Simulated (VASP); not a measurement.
The system is Co.

```xyz
2
Lattice="-2.1687 2.1687 1.1831 2.1687 -2.1687 1.1831 2.1687 2.1687 -1.1831" Properties=species:S:1:pos:R:3 pbc="T T T"
Co    0.0000    0.0000    0.0000
Co    0.0000    2.1687    0.5915
```

| Property | Result |
| --- | --- |
| Program | VASP 6.6.1 |
| Task | relaxation of cell and atoms |
| Functional | r2SCAN |
| Potentials or basis | VASP PAW PBE potentials, release 64 (Co) |
| Cutoff | 600 eV |
| k mesh | 8 × 8 × 8 |
| Occupations | gaussian, width 0.1 eV |
| Spin | collinear spin, ferromagnetic start |
| Starting moments | [2.15, 2.15] μB |

At the start: pressure 12.1 GPa; volume 11.13 Å³/atom.

Question: Where does the relaxation end?

Answer: Over 5 steps the energy falls by 32.5 meV/atom and the volume is 11.87 Å³/atom (+6.7 %); space group I4_1/amd (No. 141, to 0.1 Å) before and after; moment 3.94 μB per cell.

The path:
```csv
step,energy change (eV),largest force (eV/Å),pressure (GPa),volume (Å³)
1,0.0000,0.0000,12.07,22.26
2,-0.0272,0.0000,-8.58,25.06
3,-0.0606,0.0000,-0.61,23.80
4,-0.0606,0.0000,-0.89,23.83
5,-0.0651,0.0000,-0.03,23.74
```

Final structure:
```xyz
2
Lattice="-2.2416 2.2416 1.1812 2.2416 -2.2416 1.1812 2.2416 2.2416 -1.1812" Properties=species:S:1:pos:R:3 pbc="T T T"
Co   -2.2416    2.2416    1.1812
Co    0.0000    2.2416    0.5906
```

Caveat: the k points lie up to 0.38 Å⁻¹ apart in the final cell; the PAW data sets were made with another functional, which shifts forces and pressure a little.

Timing: the r2SCAN cell relaxation behind this (2 atoms in its input) took 13 min of wall time on one MPI rank of Intel Xeon Platinum 8259CL (Skylake/Cascade Lake). The command was `mpirun -np 1 vasp_std > vasp.out`. The host was shared, so the time is rough.
